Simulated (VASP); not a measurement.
# Al3CoRu2 (P-3m1) in VASP: a series of runs

Runs on Al3CoRu2. Level: PBE. Tasks: relaxation of cell and atoms, single point.

Program: VASP 6.6.1. These are calculated values, not measurements. Logs are shortened: lines on timing, memory, paths and dates and some standing lists are left out, and cuts for length are marked.

## Step 1: The cell of the first run

The structure is trigonal, space group P-3m1 (No. 164). Conventional cell: a = 4.189 Å, b = 4.189 Å, c = 5.123 Å, α = 90.00°, β = 90.00°, γ = 120.00°. Al (site symmetry 3m) has 5 Ru at 2.52 to 2.60 Å and 3 Co at 2.56 Å and 6 Al at 2.94 to 2.97 Å within 3.3 Å. Within 3.4 Å of Al (site symmetry -3m) lie 2 Co at 2.56 Å and 6 Ru at 2.57 Å and 6 Al at 2.97 Å. Co (site symmetry -3m) has 8 Al at 2.56 Å and 6 Ru at 2.95 Å within 3.4 Å. Ru (site symmetry 3m) has 8 Al at 2.52 to 2.60 Å and 3 Co at 2.95 Å and 3 Ru at 2.99 Å within 3.3 Å.

## Step 2: Relaxation of cell and atoms, PBE

INCAR reads:

```
  PREC = Accurate
  ENCUT = 600
  EDIFF = 1E-6
  ISMEAR = 0
  SIGMA = 0.1
  LREAL = F
  LASPH = T
  NELM = 60
  ALGO = Fast
  ISIF = 3
  LWAVE = F
  LCHARG = F
  GGA = PE
  IBRION = 2
  NSW = 100
  EDIFFG = -0.01
```

KPOINTS reads:

```
regular mesh
0
Gamma
  12 12 8
```

POSCAR reads:

```
Al3CoRu2
1.0
    4.1888983506      0.0000000000      0.0000000000
   -2.0944491753      3.6276923855      0.0000000000
    0.0000000000      0.0000000000      5.1232872826
Al Co Ru
3 1 2
Direct
    0.6666666667      0.3333333333      0.8363951166
    0.3333333333      0.6666666667      0.1636048834
    0.0000000000      0.0000000000      0.5000000000
    0.0000000000      0.0000000000      0.0000000000
    0.6666666667      0.3333333333      0.3282914840
    0.3333333333      0.6666666667      0.6717085160
```

Potentials or basis: VASP PAW PBE potentials, release 64 (Al, Co, Ru_pv).

Launch:

```console
$ cat potpaw_PBE.64/Al/POTCAR potpaw_PBE.64/Co/POTCAR potpaw_PBE.64/Ru_pv/POTCAR > POTCAR
$ mpirun -np 1 vasp_std > vasp.out
```

OUTCAR:

```text
PREC = Accurate
   ENCUT = 600
   EDIFF = 1E-6
   ISMEAR = 0
   LREAL = F
   LASPH = T
   NELM = 60
   ISIF = 3
   GGA = PE
   IBRION = 2
   NSW = 100
   EDIFFG = -0.01

 ion  position               nearest neighbor table
   1  0.667  0.333  0.836-   5 2.52   4 2.56   4 2.56   4 2.56   6 2.56   6 2.56   6 2.56   5 2.60
                             2 2.94   2 2.94   2 2.94   3 2.97   3 2.97   3 2.97
   2  0.333  0.667  0.164-   6 2.52   4 2.56   4 2.56   4 2.56   5 2.56   5 2.56   5 2.56   6 2.60
                             1 2.94   1 2.94   1 2.94   3 2.97   3 2.97   3 2.97
   3  0.000  0.000  0.500-   4 2.56   4 2.56   6 2.57   5 2.57   5 2.57   6 2.57   5 2.57   6 2.57
                             1 2.97   2 2.97   2 2.97   1 2.97   1 2.97   2 2.97
   4  0.000  0.000  0.000-   1 2.56   2 2.56   1 2.56   2 2.56   1 2.56   2 2.56   3 2.56   3 2.56
                             6 2.95   5 2.95   5 2.95   6 2.95   6 2.95   5 2.95
   5  0.667  0.333  0.328-   1 2.52   2 2.56   2 2.56   2 2.56   3 2.57   3 2.57   3 2.57   1 2.60
                             4 2.95   4 2.95   4 2.95   6 2.99   6 2.99   6 2.99
   6  0.333  0.667  0.672-   2 2.52   1 2.56   1 2.56   1 2.56   3 2.57   3 2.57   3 2.57   2 2.60
                             4 2.95   4 2.95   4 2.95   5 2.99   5 2.99   5 2.99

  LATTYP: Found a hexagonal cell.
 ALAT       =     4.1888983506
 C/A-ratio  =     1.2230631669

  Lattice vectors:

 A1 = (   4.1888983506,   0.0000000000,   0.0000000000)
 A2 = (  -2.0944491753,   3.6276923855,   0.0000000000)
 A3 = (   0.0000000000,   0.0000000000,   5.1232872826)

Analysis of symmetry for initial positions (statically):
=====================================================================
 Subroutine PRICEL returns:
 Original cell was already a primitive cell.

 Routine SETGRP: Setting up the symmetry group for a
 hexagonal supercell.

 Subroutine GETGRP returns: Found 12 space group operations
 (whereof 12 operations were pure point group operations)
 out of a pool of 24 trial point group operations.

The static configuration has the point symmetry D_3d.

Analysis of symmetry for dynamics (positions and initial velocities):
=====================================================================
 Subroutine PRICEL returns:
 Original cell was already a primitive cell.

 Routine SETGRP: Setting up the symmetry group for a
 hexagonal supercell.

 Subroutine GETGRP returns: Found 12 space group operations
 (whereof 12 operations were pure point group operations)
 out of a pool of 24 trial point group operations.

The dynamic configuration has the point symmetry D_3d.

 Subroutine INISYM returns: Found 12 space group operations
 (whereof 12 operations are pure point group operations),
 and found     1 'primitive' translations

----------------------------------------------------------------------------------------

                                     Primitive cell

  volume of cell :      77.8537

  direct lattice vectors                    reciprocal lattice vectors
     4.188898351  0.000000000  0.000000000     0.238726251  0.137828665  0.000000000
    -2.094449175  3.627692386  0.000000000     0.000000000  0.275657331  0.000000000
     0.000000000  0.000000000  5.123287283     0.000000000  0.000000000  0.195187181

  length of vectors
     4.188898351  4.188898351  5.123287283     0.275657331  0.275657331  0.195187181

  position of ions in fractional coordinates (direct lattice)
     0.666666667  0.333333333  0.836395117
     0.333333333  0.666666667  0.163604883
     0.000000000  0.000000000  0.500000000
     0.000000000  0.000000000  0.000000000
     0.666666667  0.333333333  0.328291484
     0.333333333  0.666666667  0.671708516

  ion indices of the primitive-cell ions
   primitive index   ion index
                 1           1
                 2           2
                 3           3
                 4           4
                 5           5
                 6           6

----------------------------------------------------------------------------------------

 KPOINTS: regular mesh

Automatic generation of k-mesh.
 Grid dimensions read from file:
 generate k-points for:   12   12    8

 Generating k-lattice:

  Cartesian coordinates                     Fractional coordinates (reciprocal lattice)
     0.019893854  0.011485722  0.000000000     0.083333333  0.000000000  0.000000000
     0.000000000  0.022971444  0.000000000     0.000000000  0.083333333  0.000000000
     0.000000000  0.000000000  0.024398398     0.000000000  0.000000000  0.125000000

  Length of vectors
     0.022971444  0.022971444  0.024398398

  Shift w.r.t. Gamma in fractional coordinates (k-lattice)
     0.000000000  0.000000000  0.000000000

 Subroutine IBZKPT returns following result:
 ===========================================

 Found    131 irreducible k-points:

 Following reciprocal coordinates:
            Coordinates               Weight
  0.000000  0.000000  0.000000      1.000000
  0.083333  0.000000  0.000000      6.000000
  0.166667 -0.000000  0.000000      6.000000
  0.250000  0.000000  0.000000      6.000000
  0.333333 -0.000000  0.000000      6.000000
  0.416667 -0.000000  0.000000      6.000000
[... 16 lines left out ...]
  0.166667 -0.000000  0.125000      6.000000
  0.000000  0.166667  0.125000      6.000000
 [... further k-points ...]
   k-points           NKPTS =    131   k-points in BZ     NKDIM =    131   number of bands    NBANDS=     27
   number of dos      NEDOS =    301   number of ions     NIONS =      6
   total plane-waves  NPLWV =  54432
   dimension x,y,z NGX =    36 NGY =   36 NGZ =   42
   dimension x,y,z NGXF=    72 NGYF=   72 NGZF=   84
   ions per type =               3   1   2
   NGX,Y,Z   is equivalent  to a cutoff of  14.29, 14.29, 13.63 a.u.
   NGXF,Y,Z  is equivalent  to a cutoff of  28.57, 28.57, 27.26 a.u.
 SYSTEM =  unknown system
   PREC   = accura    normal or accurate (medium, high low for compatibility)
   ISTART =      0    job   : 0-new  1-cont  2-samecut
   ICHARG =      2    charge: 1-file 2-atom 10-const
   ISPIN  =      1    spin polarized calculation?
   LNONCOLLINEAR =      F non collinear calculations
   LSORBIT =      F    spin-orbit coupling
   LASPH  =      T    aspherical Exc in radial PAW
   ENCUT  =  600.0 eV  44.10 Ry    6.64 a.u.   8.37  8.37 10.23*2*pi/ulx,y,z
   NELM   =     60;   NELMIN=  2; NELMDL= -5     # of ELM steps
   EDIFF  = 0.1E-05   stopping-criterion for ELM
   LREAL  =      F    real-space projection
   EDIFFG = -.1E-01   stopping-criterion for IOM
   NSW    =    100    number of steps for IOM
   IBRION =      2    ionic relax: 0-MD 1-quasi-New 2-CG
   NFREE  =      1    steps in history (QN), initial steepest desc. (CG)
   ISIF   =      3    stress and relaxation
   ISYM   =      2    0-nonsym 1-usesym 2-fastsym
   POTIM  = 0.5000    time-step for ionic-motion
   TEBEG  =    0.0;   TEEND  =   0.0 temperature during run
   PSTRESS=    0.0 pullay stress
   NELECT =      46.0000    total number of electrons
   NUPDOWN=      -1.0000    fix difference up-down
   EMIN   =  10.00;   EMAX   =-10.00  energy-range for DOS
   EFERMI =   0.00;   METHOD = LEGACY
   ISMEAR =     0;   SIGMA  =   0.10  broadening in eV -4-tet -1-fermi 0-gaus
   EFERMI_NEDOS =   21; number of points for ismear=-14 and -15
   IALGO  =     68    algorithm
   IMIX   =      4    mixing-type and parameters
     AMIX     =   0.40;   BMIX     =  1.00
     AMIX_MAG =   1.60;   BMIX_MAG =  1.00
  volume/ion in A,a.u.               =      12.98        87.56
  Fermi-wavevector in a.u.,A,eV,Ry     =   1.373729  2.595972 25.675987  1.887132
  Thomas-Fermi vector in A             =   2.499220
   LORBIT       =      0    0 simple, 1 ext, 2 COOP (PROOUT), +10 PAW based schemes
   GGA     = PE    functional components
   LHFCALC =     F    Hartree Fock is set to
   AEXX    =    0.0000 exact exchange contribution
   IVDW    =     0    specifies the selected vdW correction
   LEPSILON=     F    determine dielectric tensor
   LRPA    =     F    only Hartree local field effects (RPA)
 conjugate gradient relaxation of ions
 non-spin polarized calculation
 RMM-DIIS sequential band-by-band and
 Gauss-broadening in eV      SIGMA  =   0.10
  energy-cutoff  :      600.00
  volume of cell :       77.85
 maximum number of plane-waves:      2648
 NGX is ok and might be reduce to    36

--------------------------------------- Ionic step        1  -------------------------------------------

 number of electron      45.9999991 magnetization

 Free energy of the ion-electron system (eV)
  ---------------------------------------------------
  ext. energy  EPLUGINS =         0.00000000
  ---------------------------------------------------
  free energy    TOTEN  =       -40.54379081 eV

  energy without entropy =      -40.51990308  energy(sigma->0) =      -40.53184695

------------------------ aborting loop because EDIFF is reached ----------------------------------------

  FORCE on cell =-STRESS in cart. coord.  units (eV):
  Direction    XX          YY          ZZ          XY          YZ          ZX
  --------------------------------------------------------------------------------------
  -------------------------------------------------------------------------------------
  Total       -0.1061181     -0.1061181      0.1738947      0.0000000      0.0000000      0.0000000
  in kB       -2.1838405     -2.1838405      3.5786390      0.0000000      0.0000000      0.0000000
  external PRESSURE =      -0.2630140 kB  Pullay stress =       0.0000000 kB
[... 185 lines left out ...]
  energy  without entropy=      -40.5202034130  energy(sigma->0) =      -40.53211811

--------------------------------------- Ionic step        6  -------------------------------------------

 number of electron      45.9999992 magnetization

 Free energy of the ion-electron system (eV)
  ---------------------------------------------------
  ext. energy  EPLUGINS =         0.00000000
  ---------------------------------------------------
  free energy    TOTEN  =       -40.54403830 eV

  energy without entropy =      -40.52021411  energy(sigma->0) =      -40.53212621

 E-fermi :  10.3121     XC(G=0): -12.3940

 val. band max:       10.3102661452   @ k =   0.2500   0.0833   0.3750
 cond. band min:      10.3137242252   @ k =   0.3333   0.0833   0.2500
 fundamental gap:      0.0034580800
 Fermi energy:        10.3120659814

 k-point     1 :       0.0000    0.0000    0.0000
  band No.  band energies     occupation
      1     -31.5332      2.00000
      2     -31.5152      2.00000
      3     -31.5152      2.00000
      4     -31.4431      2.00000
      5     -31.4354      2.00000
      6     -31.4354      2.00000
[... 709 lines left out ...]
     26      12.7814      0.00000
     27      14.7232      0.00000

 [... further k-points ...]
[... 5 lines left out ...]
  --------------------------------------------------------------------------------------
  -------------------------------------------------------------------------------------
  Total       -0.0250727     -0.0250727     -0.0299791      0.0000000      0.0000000      0.0000000
  in kB       -0.5160843     -0.5160843     -0.6170764      0.0000000      0.0000000      0.0000000
  external PRESSURE =      -0.5497483 kB  Pullay stress =       0.0000000 kB
[... 21 lines left out ...]
  FREE ENERGIE OF THE ION-ELECTRON SYSTEM (eV)
  ---------------------------------------------------
  free  energy   TOTEN  =       -40.5440383014 eV

  energy  without entropy=      -40.5202141113  energy(sigma->0) =      -40.53212621

 reached required accuracy - stopping structural energy minimisation
```

Run time: 19 min. Hardware: 1 thread of Intel Xeon Platinum 8259CL at 2.50GHz (Skylake/Cascade Lake), shared host; peak memory 0.49 GiB.

What came out:

```
Free energy                           : -40.5440 eV
Relaxed volume                        : 12.97 Å³/atom
Relaxed cell                          : a = 4.186 Å, b = 4.186 Å, c = 5.130 Å, α = 90.00°, β = 90.00°, γ = 120.00°
Space group after relaxing (to 0.1 Å) : P-3m1 (No. 164)
Energy gained by relaxing             : 0.0 meV/atom
Ionic steps                           : 6
Pressure after relaxing               : -0.1 GPa
Largest force after relaxing          : 0.009 eV/Å
Band gap on the k mesh                : zero (bands 23 and 24 overlap by 1.71 eV)
```

Forces on the atoms (eV/Å):
```
Al   0.000  0.000  0.009
Al   0.000  0.000 -0.009
Al   0.000  0.000  0.000
Co   0.000  0.000  0.000
Ru   0.000  0.000 -0.001
Ru   0.000  0.000  0.001
```

The path:
```tsv
step	energy change (eV)	largest force (eV/Å)	pressure (GPa)	volume (Å³)
1	0.0000	0.0293	-0.03	77.85
2	-0.0002	0.0125	-0.06	77.83
3	-0.0002	0.0105	-0.05	77.83
4	-0.0002	0.0111	0.03	77.83
5	-0.0002	0.0055	-0.14	77.85
6	-0.0002	0.0095	-0.05	77.84
```

Final structure:
```
CELL_PARAMETERS angstrom
4.18559 0.00000 0.00000
-2.09280 3.62483 0.00000
0.00000 0.00000 5.13035
ATOMIC_POSITIONS crystal
Al 0.66667 0.33333 0.83633
Al 0.33333 0.66667 0.16367
Al 0.00000 0.00000 0.50000
Co 0.00000 0.00000 0.00000
Ru 0.66667 0.33333 0.32855
Ru 0.33333 0.66667 0.67145
```

Caveat: the run has no spin polarisation. Spin polarisation is off, so any magnetic state and its effect on volume and gap are missing.

## Step 3: Single point, PBE

INCAR reads:

```
SYSTEM = Al3CoRu2
PREC     = Accurate       ! precision mode
ENCUT    = 520            ! plane-wave cutoff, eV
EDIFF    = 1E-6           ! SCF threshold, eV
ISMEAR   = 0              ! smearing method
SIGMA    = 0.1            ! smearing width, eV
LREAL    = .FALSE.        ! projectors in reciprocal space
LASPH    = .TRUE.         ! aspherical terms in the spheres
NELM     = 80             ! most SCF steps
ALGO     = Fast           ! electronic algorithm
ISIF     = 2              ! what is computed and relaxed
LWAVE    = .FALSE.        ! write WAVECAR
LCHARG   = .FALSE.        ! write CHGCAR
GGA      = PE             ! functional
NBANDS   = 32             ! bands
```

KPOINTS reads:

```
regular mesh
0
G
  12 12 8
  0 0 0
```

POSCAR reads:

```
Al3CoRu2
1.0
    4.1854437928      0.0000000000      0.0000000000
   -2.0927218964      3.6247006506      0.0000000000
    0.0000000000      0.0000000000      5.1306291521
Al Co Ru
3 1 2
Direct
    0.6666666667      0.3333333333      0.8364416878
    0.3333333333      0.6666666667      0.1635583122
    0.0000000000      0.0000000000      0.5000000000
    0.0000000000      0.0000000000      0.0000000000
    0.6666666667      0.3333333333      0.3285114865
    0.3333333333      0.6666666667      0.6714885135
```

Potentials or basis: VASP PAW PBE potentials, release 64 (Al, Co, Ru_pv).

Launch:

```console
$ cat potpaw_PBE.64/Al/POTCAR potpaw_PBE.64/Co/POTCAR potpaw_PBE.64/Ru_pv/POTCAR > POTCAR
$ mpirun -np 1 vasp_std > vasp.out
```

Run time: 2.9 min. Hardware: 1 thread of AMD EPYC 9R45 (Zen 5), shared host; peak memory 0.39 GiB.

It converged, with:

| Property | Result |
| --- | --- |
| Free energy | -40.5442 eV |
| Pressure | 0.7 GPa |
| Largest force | 0.004 eV/Å |
| Band gap on the k mesh | zero (bands 23 and 24 overlap by 1.71 eV) |

Forces on the atoms (eV/Å):
```
Al   0.000  0.000  0.002
Al   0.000  0.000 -0.002
Al   0.000  0.000  0.000
Co   0.000  0.000  0.000
Ru   0.000  0.000  0.004
Ru   0.000  0.000 -0.004
```

Levels at points of the mesh, in eV from the Fermi level:
```tsv
k point	band 21	band 22	band 23	band 24	band 25	band 26
(0.00, 0.00, 0.00)	-0.38	-0.04	-0.04	0.00	4.14	4.14
(0.50, 0.00, 0.00)	-0.96	-0.83	-0.64	-0.60	0.99	2.06
(0.00, 0.00, 0.50)	-0.69	0.99	0.99	3.04	3.59	3.59
(0.50, 0.00, 0.50)	-0.77	-0.73	-0.63	0.12	1.65	2.41
```

Caveat: the run has no spin polarisation. Spin polarisation is off, so any magnetic state and its effect on volume and gap are missing.

[end of part 1 of 2]

The gap in the log of VASP goes by the Fermi energy; the results here count the filled bands.